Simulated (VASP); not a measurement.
# B (Im-3m) in VASP: a series of runs

The runs below take B through electric field gradients, with LDA, r2SCAN, PBE.

All numbers are computed with VASP 6.6.1; they aren't measurements. Logs are shortened: lines on timing, memory, paths and dates and some standing lists are left out, and cuts for length are marked.

## 1. The cell of the first run

The structure is cubic, space group Im-3m (No. 229). Conventional cell: a = 2.308 Å, b = 2.308 Å, c = 2.308 Å, α = 90.00°, β = 90.00°, γ = 90.00°. Within 2.6 Å of B (site symmetry m-3m) lie 14 B at 2.00 to 2.31 Å.

## 2. Electric field gradients, LDA

The input, INCAR:

```
PREC     = Accurate       # precision mode
ENCUT    = 520            # plane-wave cutoff, eV
EDIFF    = 1E-8           # SCF threshold, eV
ISMEAR   = -1             # smearing method
SIGMA    = 0.08           # smearing width, eV
LREAL    = False          # projectors in reciprocal space
LASPH    = True           # aspherical terms in the spheres
NELM     = 80             # most SCF steps
ALGO     = Normal         # electronic algorithm
ISIF     = 2              # what is computed and relaxed
LWAVE    = False          # write WAVECAR
LCHARG   = False          # write CHGCAR
GGA      = CA             # functional
LEFG     = True         
NBANDS   = 8              # bands
```

The input, KPOINTS:

```
Automatic mesh
0
Gamma
  18 18 18
```

The input, POSCAR:

```
B
1.0
   -1.1538004908      1.1538004908      1.1538004908
    1.1538004908     -1.1538004908      1.1538004908
    1.1538004908      1.1538004908     -1.1538004908
B
1
Direct
    0.0000000000      0.0000000000      0.0000000000
```

Potentials or basis: VASP PAW LDA potentials, release 64 (B).

Command:

```console
$ cat potpaw_LDA.64/B/POTCAR > POTCAR
$ mpirun -np 1 vasp_std > vasp.out
```

OUTCAR:

```text
PREC = Accurate
   ENCUT = 520
   EDIFF = 1E-8
   ISMEAR = -1
   LREAL = False
   LASPH = True
   NELM = 80
   ISIF = 2
   GGA = CA

 ion  position               nearest neighbor table
   1  0.000  0.000  0.000-

  LATTYP: Found a body centered cubic cell.
 ALAT       =     2.3076009816

  Lattice vectors:

 A1 = (  -1.1538004908,   1.1538004908,   1.1538004908)
 A2 = (   1.1538004908,  -1.1538004908,   1.1538004908)
 A3 = (   1.1538004908,   1.1538004908,  -1.1538004908)

Analysis of symmetry for initial positions (statically):
=====================================================================
 Subroutine PRICEL returns:
 Original cell was already a primitive cell.

 Routine SETGRP: Setting up the symmetry group for a
 body centered cubic supercell.

 Subroutine GETGRP returns: Found 48 space group operations
 (whereof 48 operations were pure point group operations)
 out of a pool of 48 trial point group operations.

The static configuration has the point symmetry O_h .

Analysis of symmetry for dynamics (positions and initial velocities):
=====================================================================
 Subroutine PRICEL returns:
 Original cell was already a primitive cell.

 Routine SETGRP: Setting up the symmetry group for a
 body centered cubic supercell.

 Subroutine GETGRP returns: Found 48 space group operations
 (whereof 48 operations were pure point group operations)
 out of a pool of 48 trial point group operations.

The dynamic configuration has the point symmetry O_h .

 Subroutine INISYM returns: Found 48 space group operations
 (whereof 48 operations are pure point group operations),
 and found     1 'primitive' translations

----------------------------------------------------------------------------------------

                                     Primitive cell

  volume of cell :       6.1440

  direct lattice vectors                    reciprocal lattice vectors
    -1.153800491  1.153800491  1.153800491     0.000000000  0.433350483  0.433350483
     1.153800491 -1.153800491  1.153800491     0.433350483  0.000000000  0.433350483
     1.153800491  1.153800491 -1.153800491     0.433350483  0.433350483  0.000000000

  length of vectors
     1.998441072  1.998441072  1.998441072     0.612850130  0.612850130  0.612850130

  position of ions in fractional coordinates (direct lattice)
     0.000000000  0.000000000  0.000000000

  ion indices of the primitive-cell ions
   primitive index   ion index
                 1           1

----------------------------------------------------------------------------------------

 KPOINTS: Automatic mesh

Automatic generation of k-mesh.
 Grid dimensions read from file:
 generate k-points for:   18   18   18

 Generating k-lattice:

  Cartesian coordinates                     Fractional coordinates (reciprocal lattice)
     0.000000000  0.024075027  0.024075027     0.055555556  0.000000000  0.000000000
     0.024075027  0.000000000  0.024075027     0.000000000  0.055555556  0.000000000
     0.024075027  0.024075027  0.000000000     0.000000000  0.000000000  0.055555556

  Length of vectors
     0.034047229  0.034047229  0.034047229

  Shift w.r.t. Gamma in fractional coordinates (k-lattice)
     0.000000000  0.000000000  0.000000000

 Subroutine IBZKPT returns following result:
 ===========================================

 Found    195 irreducible k-points:

 Following reciprocal coordinates:
            Coordinates               Weight
  0.000000  0.000000  0.000000      1.000000
  0.055556  0.000000  0.000000     12.000000
  0.111111  0.000000  0.000000     12.000000
  0.166667  0.000000  0.000000     12.000000
  0.222222  0.000000  0.000000     12.000000
  0.277778  0.000000  0.000000     12.000000
[... 16 lines left out ...]
  0.333333  0.111111  0.000000     48.000000
  0.388889  0.111111  0.000000     48.000000
 [... further k-points ...]
   k-points           NKPTS =    195   k-points in BZ     NKDIM =    195   number of bands    NBANDS=      8
   number of dos      NEDOS =    301   number of ions     NIONS =      1
   total plane-waves  NPLWV =   4096
   dimension x,y,z NGX =    16 NGY =   16 NGZ =   16
   dimension x,y,z NGXF=    32 NGYF=   32 NGZF=   32
   ions per type =               1
   NGX,Y,Z   is equivalent  to a cutoff of  13.31, 13.31, 13.31 a.u.
   NGXF,Y,Z  is equivalent  to a cutoff of  26.62, 26.62, 26.62 a.u.
 SYSTEM =  unknown system
   PREC   = accura    normal or accurate (medium, high low for compatibility)
   ISTART =      0    job   : 0-new  1-cont  2-samecut
   ICHARG =      2    charge: 1-file 2-atom 10-const
   ISPIN  =      1    spin polarized calculation?
   LNONCOLLINEAR =      F non collinear calculations
   LSORBIT =      F    spin-orbit coupling
   LASPH  =      T    aspherical Exc in radial PAW
   ENCUT  =  520.0 eV  38.22 Ry    6.18 a.u.   3.72  3.72  3.72*2*pi/ulx,y,z
   NELM   =     80;   NELMIN=  2; NELMDL= -5     # of ELM steps
   EDIFF  = 0.1E-07   stopping-criterion for ELM
   LREAL  =      F    real-space projection
   EDIFFG = 0.1E-06   stopping-criterion for IOM
   NSW    =      0    number of steps for IOM
   IBRION =     -1    ionic relax: 0-MD 1-quasi-New 2-CG
   NFREE  =      0    steps in history (QN), initial steepest desc. (CG)
   ISIF   =      2    stress and relaxation
   ISYM   =      2    0-nonsym 1-usesym 2-fastsym
   POTIM  = 0.5000    time-step for ionic-motion
   TEBEG  =    0.0;   TEEND  =   0.0 temperature during run
   PSTRESS=    0.0 pullay stress
   NELECT =       3.0000    total number of electrons
   NUPDOWN=      -1.0000    fix difference up-down
   EMIN   =  10.00;   EMAX   =-10.00  energy-range for DOS
   EFERMI =   0.00;   METHOD = LEGACY
   ISMEAR =    -1;   SIGMA  =   0.08  broadening in eV -4-tet -1-fermi 0-gaus
   EFERMI_NEDOS =   21; number of points for ismear=-14 and -15
   IALGO  =     38    algorithm
   IMIX   =      4    mixing-type and parameters
     AMIX     =   0.40;   BMIX     =  1.00
     AMIX_MAG =   1.60;   BMIX_MAG =  1.00
  volume/ion in A,a.u.               =       6.14        41.46
  Fermi-wavevector in a.u.,A,eV,Ry     =   1.289133  2.436109 22.611046  1.661865
  Thomas-Fermi vector in A             =   2.421045
   LORBIT       =      0    0 simple, 1 ext, 2 COOP (PROOUT), +10 PAW based schemes
   GGA     = CA    functional components
   LHFCALC =     F    Hartree Fock is set to
   AEXX    =    0.0000 exact exchange contribution
   IVDW    =     0    specifies the selected vdW correction
   LEPSILON=     F    determine dielectric tensor
   LRPA    =     F    only Hartree local field effects (RPA)
 non-spin polarized calculation
  energy-cutoff  :      520.00
  volume of cell :        6.14
 maximum number of plane-waves:       177
   NGX =  7   NGY =  7   NGZ =  7

 number of electron       3.0000000 magnetization

 Free energy of the ion-electron system (eV)
  ---------------------------------------------------
  ext. energy  EPLUGINS =         0.00000000
  ---------------------------------------------------
  free energy    TOTEN  =        -5.73750663 eV

  energy without entropy =       -5.73297366  energy(sigma->0) =       -5.73524015

 E-fermi :  10.1832     XC(G=0): -12.8651

 val. band max:       10.1058508339   @ k =  -0.4444   0.5000   0.3889
 cond. band min:      10.1976311064   @ k =   0.5000   0.5000   0.4444
 fundamental gap:      0.0917802725
 Fermi energy:        10.1832027418

 k-point     1 :       0.0000    0.0000    0.0000
  band No.  band energies     occupation
      1      -8.3119      2.00000
      2      25.3837      0.00000
      3      25.3837      0.00000
      4      25.3837      0.00000
      5      44.0622      0.00000
      6      44.0622      0.00000
      7      44.0622      0.00000
      8      47.9003      0.00000

 k-point     2 :       0.0556    0.0000    0.0000
  band No.  band energies     occupation
      1      -8.1735      2.00000
      2      24.9455      0.00000
      3      25.0497      0.00000
      4      25.3020      0.00000
      5      42.7037      0.00000
      6      42.7997      0.00000
      7      44.7248      0.00000
      8      46.3052      0.00000

 k-point     3 :       0.1111    0.0000    0.0000
  band No.  band energies     occupation
      1      -7.7584      2.00000
      2      23.6106      0.00000
      3      24.1807      0.00000
      4      25.0638      0.00000
      5      39.9246      0.00000
      6      40.6312      0.00000
      7      45.4905      0.00000
      8      46.5785      0.00000
[... 210 lines left out ...]
 k-point    23 :       0.3333    0.1111    0.0000
  band No.  band energies     occupation
      1      -1.2617      2.00000
      2       9.7481      1.99135
      3      17.5959      0.00000
      4      21.4740      0.00000
      5      35.3805      0.00000
      6      36.7027      0.00000
      7      47.4011      0.00000
      8      51.5297      0.00000

 k-point    24 :       0.3889    0.1111    0.0000
  band No.  band energies     occupation
      1       0.5037      2.00000
      2       7.2153      2.00000
      3      17.2032      0.00000
      4      21.1748      0.00000
      5      35.0695      0.00000
      6      36.9479      0.00000
      7      48.4688      0.00000
      8      50.4030      0.00000

 [... further k-points ...]
[... 5 lines left out ...]
  --------------------------------------------------------------------------------------
  -------------------------------------------------------------------------------------
  Total       -0.3072424     -0.3072424     -0.3072424      0.0000000     -0.0000000      0.0000000
  in kB      -80.1197482    -80.1197482    -80.1197482      0.0000000     -0.0000000      0.0000000
  external PRESSURE =     -80.1197482 kB  Pullay stress =       0.0000000 kB

 VOLUME and BASIS-vectors are now :
 -----------------------------------------------------------------------------
  energy-cutoff  :      520.00
  volume of cell :        6.14
      direct lattice vectors                 reciprocal lattice vectors
    -1.153800491  1.153800491  1.153800491     0.000000000  0.433350483  0.433350483
     1.153800491 -1.153800491  1.153800491     0.433350483  0.000000000  0.433350483
     1.153800491  1.153800491 -1.153800491     0.433350483  0.433350483  0.000000000

 POSITION                                       TOTAL-FORCE (eV/Angst)
 -----------------------------------------------------------------------------------
      0.00000      0.00000      0.00000         0.000000      0.000000      0.000000
 -----------------------------------------------------------------------------------
    total drift:                               -0.000000     -0.000000     -0.000000

  FREE ENERGIE OF THE ION-ELECTRON SYSTEM (eV)
  ---------------------------------------------------
  free  energy   TOTEN  =        -5.7375066268 eV

  energy  without entropy=       -5.7329736633  energy(sigma->0) =       -5.73524015

 Electric field gradients (V/A^2)
---------------------------------------------------------------------
 ion       V_xx      V_yy      V_zz      V_xy      V_xz      V_yz
---------------------------------------------------------------------
   1       0.000     0.000     0.000     0.000     0.000     0.000
---------------------------------------------------------------------

 Electric field gradients after diagonalization (V/A^2)
 (convention: |V_zz| > |V_xx| > |V_yy|)
----------------------------------------------------------------------
 ion       V_xx      V_yy      V_zz     asymmetry (V_yy - V_xx)/ V_zz
----------------------------------------------------------------------
   1      -0.000    -0.000     0.000       0.000
----------------------------------------------------------------------

           NMR quadrupolar parameters

 Cq : quadrupolar parameter    Cq=e*Q*V_zz/h
 eta: asymmetry parameters     (V_yy - V_xx)/ V_zz
 Q  : nuclear electric quadrupole moment in mb (millibarn)
----------------------------------------------------------------------
 ion       Cq(MHz)       eta       Q (mb)
----------------------------------------------------------------------
   1       0.000       0.000       1.000
----------------------------------------------------------------------
```

It took 5.8 s on 1 thread of Intel Xeon Platinum 8259CL at 2.50GHz (Skylake/Cascade Lake), shared host; peak memory 0.11 GiB.

What came out:

```yaml
Free_energy: -5.7375 eV
Pressure: -8.0 GPa
```

Caveat: without QUAD_EFG the Cq values of the log hold for a quadrupole moment of 1 mb, not for the nuclei.

## 3. Electric field gradients, r2SCAN

POSCAR is that of step 2.

The input, INCAR.step1:

```
SYSTEM = B
ALGO     = Normal         ! electronic algorithm
EDIFF    = 1E-4           ! SCF threshold, eV
ENCUT    = 520            ! plane-wave cutoff, eV
GGA      = PE             ! functional
ISMEAR   = -1             ! smearing method
LASPH    = .TRUE.         ! aspherical terms in the spheres
LCHARG   = .FALSE.        ! write CHGCAR
LREAL    = .FALSE.        ! projectors in reciprocal space
LWAVE    = .TRUE.         ! write WAVECAR
NBANDS   = 8              ! bands
NELM     = 80             ! most SCF steps
PREC     = Accurate       ! precision mode
SIGMA    = 0.08           ! smearing width, eV
```

The input, INCAR.step2:

```
SYSTEM = B
ALGO     = Normal         ! electronic algorithm
EDIFF    = 1E-8           ! SCF threshold, eV
ENCUT    = 520            ! plane-wave cutoff, eV
ISIF     = 2              ! what is computed and relaxed
ISMEAR   = -1             ! smearing method
ISTART   = 1            
LASPH    = .TRUE.         ! aspherical terms in the spheres
LCHARG   = .FALSE.        ! write CHGCAR
LEFG     = .TRUE.       
LMIXTAU  = .TRUE.       
LREAL    = .FALSE.        ! projectors in reciprocal space
LWAVE    = .FALSE.        ! write WAVECAR
METAGGA  = R2SCAN         ! meta-GGA
NBANDS   = 8              ! bands
NELM     = 80             ! most SCF steps
PREC     = Accurate       ! precision mode
SIGMA    = 0.08           ! smearing width, eV
```

The input, KPOINTS:

```
k-points
0
G
  18 18 18
  0 0 0
```

Potentials or basis: VASP PAW PBE potentials, release 64 (B).

Command:

```console
$ cat potpaw_PBE.64/B/POTCAR > POTCAR
$ cp INCAR.step1 INCAR
$ mpirun -np 1 vasp_std > vasp.out
$ cp INCAR.step2 INCAR
$ mpirun -np 1 vasp_std > vasp.out
```

OUTCAR:

```text
SYSTEM = B
   EDIFF = 1E-8
   ENCUT = 520
   ISIF = 2
   ISMEAR = -1
   ISTART = 1
   LASPH = .TRUE.
   LREAL = .FALSE.
   METAGGA = R2SCAN
   NELM = 80
   PREC = Accurate

 ion  position               nearest neighbor table
   1  0.000  0.000  0.000-

  LATTYP: Found a body centered cubic cell.
 ALAT       =     2.3076009816

  Lattice vectors:

 A1 = (  -1.1538004908,   1.1538004908,   1.1538004908)
 A2 = (   1.1538004908,  -1.1538004908,   1.1538004908)
 A3 = (   1.1538004908,   1.1538004908,  -1.1538004908)

Analysis of symmetry for initial positions (statically):
=====================================================================
 Subroutine PRICEL returns:
 Original cell was already a primitive cell.

 Routine SETGRP: Setting up the symmetry group for a
 body centered cubic supercell.

 Subroutine GETGRP returns: Found 48 space group operations
 (whereof 48 operations were pure point group operations)
 out of a pool of 48 trial point group operations.

The static configuration has the point symmetry O_h .

Analysis of symmetry for dynamics (positions and initial velocities):
=====================================================================
 Subroutine PRICEL returns:
 Original cell was already a primitive cell.

 Routine SETGRP: Setting up the symmetry group for a
 body centered cubic supercell.

 Subroutine GETGRP returns: Found 48 space group operations
 (whereof 48 operations were pure point group operations)
 out of a pool of 48 trial point group operations.

[... 144 lines left out ...]

 E-fermi :  10.1655     XC(G=0): -13.9857

 val. band max:       10.0540732086   @ k =  -0.2778   0.5000   0.0556
 cond. band min:      10.1788698991   @ k =   0.2778   0.1111   0.1111
 fundamental gap:      0.1247966905
 Fermi energy:        10.1654935596

 k-point     1 :       0.0000    0.0000    0.0000
  band No.  band energies     occupation
      1      -9.8423      2.00000
      2      27.1319      0.00000
      3      27.1319      0.00000
      4      27.1319      0.00000
      5      45.5058      0.00000
      6      45.5058      0.00000
      7      45.5058      0.00000
      8      49.5728      0.00000
[... 243 lines left out ...]
 k-point    24 :       0.3889    0.1111    0.0000
  band No.  band energies     occupation
      1      -0.2490      2.00000
      2       6.8201      2.00000
      3      17.9539      0.00000
      4      22.2498      0.00000
      5      36.1718      0.00000
      6      38.3851      0.00000
      7      50.4364      0.00000
      8      52.8526      0.00000

 [... further k-points ...]
[... 5 lines left out ...]
  --------------------------------------------------------------------------------------
  -------------------------------------------------------------------------------------
  Total       -0.1607407     -0.1607407     -0.1607407     -0.0000000      0.0000000     -0.0000000
  in kB      -41.9164321    -41.9164321    -41.9164321     -0.0000000      0.0000000     -0.0000000
  external PRESSURE =     -41.9164321 kB  Pullay stress =       0.0000000 kB

 VOLUME and BASIS-vectors are now :
 -----------------------------------------------------------------------------
  energy-cutoff  :      520.00
  volume of cell :        6.14
      direct lattice vectors                 reciprocal lattice vectors
    -1.153800491  1.153800491  1.153800491     0.000000000  0.433350483  0.433350483
     1.153800491 -1.153800491  1.153800491     0.433350483  0.000000000  0.433350483
     1.153800491  1.153800491 -1.153800491     0.433350483  0.433350483  0.000000000

 POSITION                                       TOTAL-FORCE (eV/Angst)
 -----------------------------------------------------------------------------------
      0.00000      0.00000      0.00000        -0.000000     -0.000000     -0.000000
 -----------------------------------------------------------------------------------
    total drift:                               -0.000000     -0.000000     -0.000000

  FREE ENERGIE OF THE ION-ELECTRON SYSTEM (eV)
  ---------------------------------------------------
  free  energy   TOTEN  =        -5.5072176577 eV

  energy  without entropy=       -5.5024572232  energy(sigma->0) =       -5.50483744

 Electric field gradients (V/A^2)
---------------------------------------------------------------------
 ion       V_xx      V_yy      V_zz      V_xy      V_xz      V_yz
---------------------------------------------------------------------
   1      -0.000    -0.000    -0.000     0.000     0.000     0.000
---------------------------------------------------------------------

 Electric field gradients after diagonalization (V/A^2)
 (convention: |V_zz| > |V_xx| > |V_yy|)
----------------------------------------------------------------------
 ion       V_xx      V_yy      V_zz     asymmetry (V_yy - V_xx)/ V_zz
----------------------------------------------------------------------
   1      -0.000    -0.000     0.000       0.000
----------------------------------------------------------------------

           NMR quadrupolar parameters

 Cq : quadrupolar parameter    Cq=e*Q*V_zz/h
 eta: asymmetry parameters     (V_yy - V_xx)/ V_zz
 Q  : nuclear electric quadrupole moment in mb (millibarn)
----------------------------------------------------------------------
 ion       Cq(MHz)       eta       Q (mb)
----------------------------------------------------------------------
   1       0.000       0.000       1.000
----------------------------------------------------------------------
```

Wall time 25 s (1 thread of Intel Xeon Platinum 8259CL at 2.50GHz (Skylake/Cascade Lake), shared host); peak memory 0.11 GiB.

What came out:

```
Free energy : -5.5072 eV
Pressure    : -4.2 GPa
```

Levels at points of the mesh, in eV from the Fermi level:
| k point | band 1 | band 2 | band 3 | band 4 | band 5 |
| --- | --- | --- | --- | --- | --- |
| (0.00, 0.00, 0.00) | -20.01 | 16.97 | 16.97 | 16.97 | 35.34 |
| (0.50, 0.00, 0.00) | -9.78 | -5.06 | 9.56 | 13.70 | 23.05 |
| (0.50, 0.50, 0.50) | 0.56 | 0.56 | 0.56 | 10.35 | 10.35 |

Caveat: without QUAD_EFG the Cq values of the log hold for a quadrupole moment of 1 mb, not for the nuclei; the PAW data sets were made with another functional, which shifts forces and pressure a little.

(Part 1 of 3 ends here.)
